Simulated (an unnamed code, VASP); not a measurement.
**CaO in VASP and in the unnamed code**

File POSCAR:

```
CaO
1.0
    0.0000000000      2.6067317416      2.6067317416
    2.5897879853      0.0000000000      2.6067317416
    2.5897879853      2.6067317416      0.0000000000
Ca O
1 1
Direct
    0.0000000000      0.0000000000      0.0000000000
    0.2500000000      0.2500000000      0.2500000000
```

File INCAR.step1:

```
PREC     = Accurate       # precision mode
ENCUT    = 520            # plane-wave cutoff, eV
EDIFF    = 1E-5           # SCF threshold, eV
ISMEAR   = 0              # smearing method
SIGMA    = 0.01           # smearing width, eV
LREAL    = False          # projectors in reciprocal space
LASPH    = True           # aspherical terms in the spheres
NELM     = 80             # most SCF steps
ALGO     = Normal         # electronic algorithm
ISIF     = 2              # what is computed and relaxed
LWAVE    = True           # write WAVECAR
LCHARG   = False          # write CHGCAR
NBANDS   = 15             # bands
GGA      = PE             # functional
```

INCAR.step2

```
PREC     = Accurate       # precision mode
ENCUT    = 520            # plane-wave cutoff, eV
EDIFF    = 1E-6           # SCF threshold, eV
ISMEAR   = 0              # smearing method
SIGMA    = 0.01           # smearing width, eV
LREAL    = False          # projectors in reciprocal space
LASPH    = True           # aspherical terms in the spheres
NELM     = 80             # most SCF steps
ALGO     = Normal         # electronic algorithm
ISIF     = 2              # what is computed and relaxed
LWAVE    = False          # write WAVECAR
LCHARG   = False          # write CHGCAR
GGA      = PE             # functional
LHFCALC  = True           # exact exchange
HFSCREEN = 0.2079         # screening, 1/A
PRECFOCK = Normal       
NBANDS   = 15             # bands
ISTART   = 1
```

Contents of KPOINTS:

```
Automatic mesh
0
Gamma
  6 6 6
```

Input for the unnamed code:

```yaml
crystal:
  lattice:
    - [0.0, 2.6067317416, 2.6067317416]
    - [2.5897879853, 0.0, 2.6067317416]
    - [2.5897879853, 2.6067317416, 0.0]
  atoms:
    - { symbol: Ca, position: [0.0, 0.0, 0.0] }
    - { symbol: O, position: [0.25, 0.25, 0.25] }
kpoints:
  mp_grid: { grid: [6, 6, 6] }
  band_path:
    path:
      - [0.0, 0.0, 0.0]
      - [-0.5, -0.5, 0.0]
      - [-0.375, -0.375, 0.25]
      - [-0.375, 0.0, 0.375]
      - [0.0, 0.0, 0.5]
      - [-0.5, -0.25, 0.25]
      - [-0.5, 0.234375, -0.265625]
    npoints: 1
hamiltonian:
  xc: hse06
scf:
  occupations: { method: fixed }
  n_extra_bands: 4
output:
  forces: true
  stress: true
  eigenvalues: true
```

Change from the starting cell: uniaxial_x strain -0.7%.

Alike in both runs: task single point; functional HSE06; k mesh 6 × 6 × 6; no spin polarisation.

|  | VASP | unnamed code |
| --- | --- | --- |
| version | VASP 6.6.1 | unnamed code |
| potentials or method | VASP PAW PBE potentials, release 64 (Ca_sv, O) | plane waves, PAW |
| plane-wave cutoff (eV) | 520 | 420 |
| occupations | gaussian, width 0.01 eV | fixed |
| valence electrons in the cell | 16 | 16 |

```tsv
	VASP	unnamed code	unnamed code less VASP
gap on the k mesh at the Fermi level (eV)	4.73	4.75	+0.017
pressure (GPa)	1.2	0.6	-0.60
traceless stress, the component that is largest in VASP (GPa)	0.06	0.07	+0.004
```

The unnamed code's warnings: stress exchange threshold loose, stress scf threshold loose.

Run times:

|  | VASP | unnamed code |
| --- | --- | --- |
| wall time | not given | 31 s |
| run on | 1 core | 4 threads |
| processor | Intel Xeon Platinum 8259CL (Skylake/Cascade Lake) | Arm Neoverse N1 |
| launch command | `mpirun -np 1 vasp_std > vasp.out` | `dft run input.yaml --threads 4 --pin off --max-ram 3686MiB --backend cpu --events-out ev --progress --plain --runs-dir out` |

Each time is that of a single run on a host shared with other jobs, which can slow it. A time includes anything else that the run computed. The unnamed code was a development build. These times show the scale of the cost.
